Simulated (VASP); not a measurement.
# InAs in VASP: notebook

The runs below take InAs through single point, with PBE+D3(BJ).

All numbers are computed with VASP 6.6.1; they aren't measurements. Logs are shortened: lines on timing, memory, paths and dates and some standing lists are left out, and cuts for length are marked.

### Step 1. The cell of the first run

The cell holds a slab with vacuum, 4 atoms: a = 4.335 Å, b = 4.335 Å, c = 18.839 Å, α = 90.00°, β = 90.00°, γ = 120.00°.

### Step 2. Single point, PBE+D3(BJ) (layers slid over each other)

INCAR

```
  PREC = Accurate
  ENCUT = 400
  EDIFF = 1E-6
  ISMEAR = 0
  SIGMA = 0.05
  LREAL = False
  LASPH = True
  NELM = 120
  ALGO = Normal
  ISIF = 2
  LWAVE = False
  LCHARG = True
  LDIPOL = True
  IDIPOL = 3
  DIPOL = 0.5 0.5 0.388
  GGA = PE
  IVDW = 12
  LELF = True
  LVHAR = True
  LVACPOTAV = True
  NBANDS = 26
  GGA_COMPAT = False
  NELMDL = -8
```

KPOINTS

```
regular mesh
0
Gamma
  6 6 1
```

POSCAR

```
InAs
1.0
    4.3353547912      0.0000000000      0.0000000000
   -2.1676773956      3.7545273836      0.0000000000
    0.0000000000      0.0000000000     18.8390652132
In As
2 2
Direct
    0.3333333333      0.6666666667      0.2744049425
    0.8888888889      1.4444444444      0.5376628351
    0.6666666667      0.3333333333      0.2388653550
    1.2222222222      1.1111111111      0.5021232476
```

Potentials or basis: VASP PAW PBE potentials, release 64 (In_d, As).

Started as:

```
cat potpaw_PBE.64/In_d/POTCAR potpaw_PBE.64/As/POTCAR > POTCAR
mpirun -np 1 vasp_std > vasp.out
```

OUTCAR:

```text
PREC = Accurate
   ENCUT = 400
   EDIFF = 1E-6
   ISMEAR = 0
   LREAL = False
   LASPH = True
   NELM = 120
   ISIF = 2
   GGA = PE
   IVDW = 12
   NELMDL = -8
 IVDW          = 12

 ion  position               nearest neighbor table
   1  0.333  0.667  0.274-   3 2.59   3 2.59   3 2.59
   2  0.889  0.444  0.538-   4 2.59   4 2.59   4 2.59
   3  0.667  0.333  0.239-   1 2.59   1 2.59   1 2.59
   4  0.222  0.111  0.502-   2 2.59   2 2.59   2 2.59

  LATTYP: Found a hexagonal cell.
 ALAT       =     4.3353547912
 C/A-ratio  =     4.3454494777

  Lattice vectors:

 A1 = (   4.3353547912,   0.0000000000,   0.0000000000)
 A2 = (  -2.1676773956,   3.7545273836,   0.0000000000)
 A3 = (   0.0000000000,   0.0000000000,  18.8390652132)

Analysis of symmetry for initial positions (statically):
=====================================================================
 Subroutine PRICEL returns:
 Original cell was already a primitive cell.

 Routine SETGRP: Setting up the symmetry group for a
 hexagonal supercell.

 Subroutine GETGRP returns: Found  2 space group operations
 (whereof  2 operations were pure point group operations)
 out of a pool of 24 trial point group operations.

The static configuration has the point symmetry C_1h.

Analysis of symmetry for dynamics (positions and initial velocities):
=====================================================================
 Subroutine PRICEL returns:
 Original cell was already a primitive cell.

 Routine SETGRP: Setting up the symmetry group for a
 hexagonal supercell.

 Subroutine GETGRP returns: Found  2 space group operations
 (whereof  2 operations were pure point group operations)
 out of a pool of 24 trial point group operations.

The dynamic configuration has the point symmetry C_1h.

 Subroutine INISYM returns: Found  2 space group operations
 (whereof  2 operations are pure point group operations),
 and found     1 'primitive' translations

----------------------------------------------------------------------------------------

                                     Primitive cell

  volume of cell :     306.6474

  direct lattice vectors                    reciprocal lattice vectors
     4.335354791  0.000000000  0.000000000     0.230661629  0.133172554  0.000000000
    -2.167677396  3.754527384  0.000000000     0.000000000  0.266345108  0.000000000
     0.000000000  0.000000000 18.839065213     0.000000000  0.000000000  0.053081190

  length of vectors
     4.335354791  4.335354791 18.839065213     0.266345108  0.266345108  0.053081190

  position of ions in fractional coordinates (direct lattice)
     0.333333333  0.666666667  0.274404942
     0.888888889  0.444444444  0.537662835
     0.666666667  0.333333333  0.238865355
     0.222222222  0.111111111  0.502123248

  ion indices of the primitive-cell ions
   primitive index   ion index
                 1           1
                 2           2
                 3           3
                 4           4

----------------------------------------------------------------------------------------

 KPOINTS: regular mesh

Automatic generation of k-mesh.
 Grid dimensions read from file:
 generate k-points for:    6    6    1

 Generating k-lattice:

  Cartesian coordinates                     Fractional coordinates (reciprocal lattice)
     0.038443605  0.022195426  0.000000000     0.166666667 -0.000000000  0.000000000
     0.000000000  0.044390851  0.000000000     0.000000000  0.166666667  0.000000000
     0.000000000  0.000000000  0.053081190     0.000000000  0.000000000  1.000000000

  Length of vectors
     0.044390851  0.044390851  0.053081190

  Shift w.r.t. Gamma in fractional coordinates (k-lattice)
     0.000000000  0.000000000  0.000000000

 Subroutine IBZKPT returns following result:
 ===========================================

 Found     13 irreducible k-points:

 Following reciprocal coordinates:
            Coordinates               Weight
  0.000000  0.000000  0.000000      1.000000
  0.166667  0.000000  0.000000      2.000000
  0.000000  0.166667  0.000000      4.000000
  0.333333  0.000000  0.000000      2.000000
  0.000000  0.333333  0.000000      4.000000
  0.500000  0.000000  0.000000      1.000000
  0.000000  0.500000  0.000000      2.000000
  0.166667  0.166667  0.000000      4.000000
 -0.166667  0.333333  0.000000      2.000000
  0.333333  0.166667  0.000000      4.000000
 -0.166667  0.500000  0.000000      4.000000
  0.500000  0.333333  0.000000      4.000000
  0.333333  0.333333  0.000000      2.000000
   k-points           NKPTS =     13   k-points in BZ     NKDIM =     13   number of bands    NBANDS=     26
   number of dos      NEDOS =    301   number of ions     NIONS =      4
   total plane-waves  NPLWV =  98784
   dimension x,y,z NGX =    28 NGY =   28 NGZ =  126
   dimension x,y,z NGXF=    56 NGYF=   56 NGZF=  252
   ions per type =               2   2
   NGX,Y,Z   is equivalent  to a cutoff of  10.74, 10.74, 11.12 a.u.
   NGXF,Y,Z  is equivalent  to a cutoff of  21.47, 21.47, 22.24 a.u.
 SYSTEM =  unknown system
   PREC   = accura    normal or accurate (medium, high low for compatibility)
   ISTART =      0    job   : 0-new  1-cont  2-samecut
   ICHARG =      2    charge: 1-file 2-atom 10-const
   ISPIN  =      1    spin polarized calculation?
   LNONCOLLINEAR =      F non collinear calculations
   LSORBIT =      F    spin-orbit coupling
   LASPH  =      T    aspherical Exc in radial PAW
   ENCUT  =  400.0 eV  29.40 Ry    5.42 a.u.   7.07  7.07 30.72*2*pi/ulx,y,z
   NELM   =    120;   NELMIN=  2; NELMDL= -8     # of ELM steps
   EDIFF  = 0.1E-05   stopping-criterion for ELM
   LREAL  =      F    real-space projection
   EDIFFG = 0.1E-04   stopping-criterion for IOM
   NSW    =      0    number of steps for IOM
   IBRION =     -1    ionic relax: 0-MD 1-quasi-New 2-CG
   NFREE  =      0    steps in history (QN), initial steepest desc. (CG)
   ISIF   =      2    stress and relaxation
   ISYM   =      2    0-nonsym 1-usesym 2-fastsym
   POTIM  = 0.5000    time-step for ionic-motion
   TEBEG  =    0.0;   TEEND  =   0.0 temperature during run
   PSTRESS=    0.0 pullay stress
   NELECT =      36.0000    total number of electrons
   NUPDOWN=      -1.0000    fix difference up-down
   EMIN   =  10.00;   EMAX   =-10.00  energy-range for DOS
   EFERMI =   0.00;   METHOD = LEGACY
   ISMEAR =     0;   SIGMA  =   0.05  broadening in eV -4-tet -1-fermi 0-gaus
   EFERMI_NEDOS =   21; number of points for ismear=-14 and -15
   IALGO  =     38    algorithm
   IMIX   =      4    mixing-type and parameters
     AMIX     =   0.40;   BMIX     =  1.00
     AMIX_MAG =   1.60;   BMIX_MAG =  1.00
  volume/ion in A,a.u.               =      76.66       517.34
  Fermi-wavevector in a.u.,A,eV,Ry     =   0.801609  1.514821  8.742790  0.642577
  Thomas-Fermi vector in A             =   1.909129
   LORBIT       =      0    0 simple, 1 ext, 2 COOP (PROOUT), +10 PAW based schemes
   GGA     = PE    functional components
   LHFCALC =     F    Hartree Fock is set to
   AEXX    =    0.0000 exact exchange contribution
   IVDW    =    12    specifies the selected vdW correction
   LEPSILON=     F    determine dielectric tensor
   LRPA    =     F    only Hartree local field effects (RPA)
 non-spin polarized calculation
 Gauss-broadening in eV      SIGMA  =   0.05
  energy-cutoff  :      400.00
  volume of cell :      306.65
 maximum number of plane-waves:      5613
   NGX = 15   NGY = 15   NGZ = 61

 number of electron      36.0000000 magnetization

 dipolmoment           0.000000      0.000000     -0.154307 electrons x Angstroem

 Free energy of the ion-electron system (eV)
  ---------------------------------------------------
  ext. energy  EPLUGINS =         0.00000000
  ---------------------------------------------------
  free energy    TOTEN  =       -13.82924709 eV

  energy without entropy =      -13.82850370  energy(sigma->0) =      -13.82887539

 E-fermi :  -1.3104     XC(G=0):  -4.2335

 val. band max:       -1.3695130906   @ k =   0.0000   0.0000   0.0000
 cond. band min:      -1.2644467233   @ k =   0.0000   0.0000   0.0000
 fundamental gap:      0.1050663672
 Fermi energy:        -1.3103730172

 k-point     1 :       0.0000    0.0000    0.0000
  band No.  band energies     occupation
      1     -16.2164      2.00000
      2     -16.1027      2.00000
      3     -16.1023      2.00000
      4     -16.0171      2.00000
      5     -16.0165      2.00000
      6     -15.4575      2.00000
[... 18 lines left out ...]
     25       2.9880      0.00000
     26       3.6239      0.00000

 k-point     2 :       0.1667    0.0000    0.0000
  band No.  band energies     occupation
      1     -16.2122      2.00000
      2     -16.1116      2.00000
      3     -16.0980      2.00000
      4     -16.0213      2.00000
      5     -16.0079      2.00000
      6     -15.4534      2.00000
[... 18 lines left out ...]
     25       3.4592      0.00000
     26       3.6375      0.00000

 k-point     3 :       0.0000    0.1667    0.0000
  band No.  band energies     occupation
      1     -16.2123      2.00000
      2     -16.1118      2.00000
      3     -16.0978      2.00000
      4     -16.0209      2.00000
      5     -16.0083      2.00000
      6     -15.4534      2.00000
[... 18 lines left out ...]
     25       3.4311      0.00000
     26       3.6408      0.00000

 k-point     4 :       0.3333    0.0000    0.0000
  band No.  band energies     occupation
      1     -16.2157      2.00000
      2     -16.1188      2.00000
      3     -16.0921      2.00000
      4     -16.0289      2.00000
      5     -15.9868      2.00000
      6     -15.4573      2.00000
[... 18 lines left out ...]
     25       4.4153      0.00000
     26       4.9527      0.00000
[... 177 lines left out ...]
      1     -16.2156      2.00000
      2     -16.1191      2.00000
      3     -16.0932      2.00000
      4     -16.0291      2.00000
      5     -15.9816      2.00000
      6     -15.4567      2.00000
[... 18 lines left out ...]
     25       4.4877      0.00000
     26       4.7340      0.00000

 k-point    12 :       0.5000    0.3333    0.0000
  band No.  band energies     occupation
      1     -16.2155      2.00000
      2     -16.1191      2.00000
      3     -16.0933      2.00000
      4     -16.0292      2.00000
      5     -15.9815      2.00000
      6     -15.4568      2.00000
[... 18 lines left out ...]
     25       4.5001      0.00000
     26       4.8158      0.00000

 k-point    13 :       0.3333    0.3333    0.0000
  band No.  band energies     occupation
      1     -16.2109      2.00000
      2     -16.1195      2.00000
      3     -16.0958      2.00000
      4     -16.0274      2.00000
      5     -15.9837      2.00000
      6     -15.4523      2.00000
[... 18 lines left out ...]
     25       4.3748      0.00000
     26       4.8413      0.00000

------------------------ aborting loop because EDIFF is reached ----------------------------------------

 Edisp (eV)   -0.67504

 E8    (eV) :    -0.3196

  FORCE on cell =-STRESS in cart. coord.  units (eV):
  Direction    XX          YY          ZZ          XY          YZ          ZX
  --------------------------------------------------------------------------------------
  -------------------------------------------------------------------------------------
  Total      -0.03054    -0.07110    -0.57142     0.03513    -0.02462    -0.04264
  in kB      -0.15956    -0.37149    -2.98559     0.18354    -0.12863    -0.22279
  external pressure =       -1.17 kB  Pullay stress =        0.00 kB

 VOLUME and BASIS-vectors are now :
 -----------------------------------------------------------------------------
  energy-cutoff  :      400.00
  volume of cell :      306.65
      direct lattice vectors                 reciprocal lattice vectors
     4.335354791  0.000000000  0.000000000     0.230661629  0.133172554  0.000000000
    -2.167677396  3.754527384  0.000000000     0.000000000  0.266345108  0.000000000
     0.000000000  0.000000000 18.839065213     0.000000000  0.000000000  0.053081190

 POSITION                                       TOTAL-FORCE (eV/Angst)
 -----------------------------------------------------------------------------------
     -0.00000      2.50302      5.16953        -0.003365     -0.001943      0.114274
      2.89024      1.66868     10.12907        -0.002411     -0.001392     -0.030634
      2.16768      1.25151      4.50000         0.011167      0.006447      0.001827
      0.72256      0.41717      9.45953        -0.005391     -0.003113     -0.085467
 -----------------------------------------------------------------------------------
    total drift:                                0.000401      0.000230     -0.001198

  FREE ENERGIE OF THE ION-ELECTRON SYSTEM (eV)
  ---------------------------------------------------
  free  energy   TOTEN  =       -14.5042874841 eV

  energy  without entropy=      -14.5035440904  energy(sigma->0) =      -14.50391579

 vacuum level on the upper side and lower side of the slab         2.385         4.100
```

Run time: 2.8 min. Hardware: 1 thread of Intel Xeon 8481C, shared host; peak memory 0.34 GiB.

Results:

* Free energy: -14.5043 eV
* Largest force: 0.114 eV/Å
* Band gap on the k mesh: 0.11 eV
* Dispersion energy per atom: -0.169 eV

Forces on the atoms (eV/Å):
```
In  -0.003 -0.002  0.114
In  -0.002 -0.001 -0.031
As   0.011  0.006  0.002
As  -0.005 -0.003 -0.085
```

Levels at points of the mesh, in eV from the valence-band top:
```
           k point  band 14  band 15  band 16  band 17  band 18  band 19  band 20  band 21  band 22  band 23
(0.00, 0.00, 0.00)    -2.24    -0.77    -0.76     0.00     0.00     0.11     0.85     2.41     3.75     4.22
(0.50, 0.00, 0.00)    -5.01    -2.00    -1.26    -1.24    -0.48     0.91     1.67     2.04     2.80     4.99
(0.00, 0.50, 0.00)    -5.01    -2.00    -1.28    -1.23    -0.44     0.84     1.77     1.97     2.78     4.95
```

Caveat: the cell differs from its parent crystal (layers slid over each other); semilocal functionals underestimate gaps, and a narrow one can read as zero; spin-orbit coupling is left out, which moves the levels of the heavy elements.

### Step 3. Single point, PBE+D3(BJ) (layers slid over each other)

INCAR

```
ALGO     = Normal         # electronic algorithm
DIPOL    = 0.5 0.5 0.388
EDIFF    = 1E-6           # SCF threshold, eV
ENCUT    = 400            # plane-wave cutoff, eV
GGA      = PE             # functional
GGA_COMPAT= F            
IDIPOL   = 3            
ISIF     = 2              # what is computed and relaxed
ISMEAR   = 0              # smearing method
IVDW     = 12             # dispersion correction
LASPH    = T              # aspherical terms in the spheres
LCHARG   = T              # write CHGCAR
LDIPOL   = T            
LELF     = T              # ELF
LREAL    = F              # projectors in reciprocal space
LVACPOTAV= T            
LVHAR    = T            
LWAVE    = F              # write WAVECAR
NBANDS   = 26             # bands
NELM     = 120            # most SCF steps
NELMDL   = -8           
PREC     = Accurate       # precision mode
SIGMA    = 0.05           # smearing width, eV
```

KPOINTS

```
k-points
0
Gamma
  6 6 1
```

POSCAR

```
InAs
1.0
    4.3353547912      0.0000000000      0.0000000000
   -2.1676773956      3.7545273836      0.0000000000
    0.0000000000      0.0000000000     18.8390652132
In As
2 2
Direct
    0.3333333333      0.6666666667      0.2744049425
    0.1111111111      1.2222222222      0.5376628351
    0.6666666667      0.3333333333      0.2388653550
    0.4444444444      0.8888888889      0.5021232476
```

Potentials or basis: VASP PAW PBE potentials, release 64 (In_d, As).

Started as:

```
cat potpaw_PBE.64/In_d/POTCAR potpaw_PBE.64/As/POTCAR > POTCAR
mpirun -np 1 vasp_std > vasp.out
```

It took 5.2 min on 1 thread of Intel Xeon (Emerald Rapids), shared host; peak memory 0.33 GiB.

The run converged. Its results:

- Free energy: -14.5217 eV
- Largest force: 0.168 eV/Å
- Band gap on the k mesh: 0.07 eV
- Dispersion energy per atom: -0.168 eV

Forces in eV/Å, atoms in the order of the input:
```
In   0.000  0.012  0.167
In   0.000  0.012 -0.053
As   0.000  0.017 -0.016
As   0.000 -0.040 -0.098
```

Levels at points of the mesh, in eV from the valence-band top:
| k point | band 16 | band 17 | band 18 | band 19 | band 20 | band 21 |
| --- | --- | --- | --- | --- | --- | --- |
| (0.00, 0.00, 0.00) | -0.81 | 0.00 | 0.00 | 0.07 | 0.85 | 2.34 |
| (0.50, 0.00, 0.00) | -1.36 | -1.23 | -0.44 | 0.90 | 1.66 | 1.99 |
| (0.00, 0.50, 0.00) | -1.32 | -1.24 | -0.48 | 0.82 | 1.83 | 1.91 |

Caveat: the cell differs from its parent crystal (layers slid over each other); semilocal functionals underestimate gaps, and a narrow one can read as zero; spin-orbit coupling is left out, which moves the levels of the heavy elements.
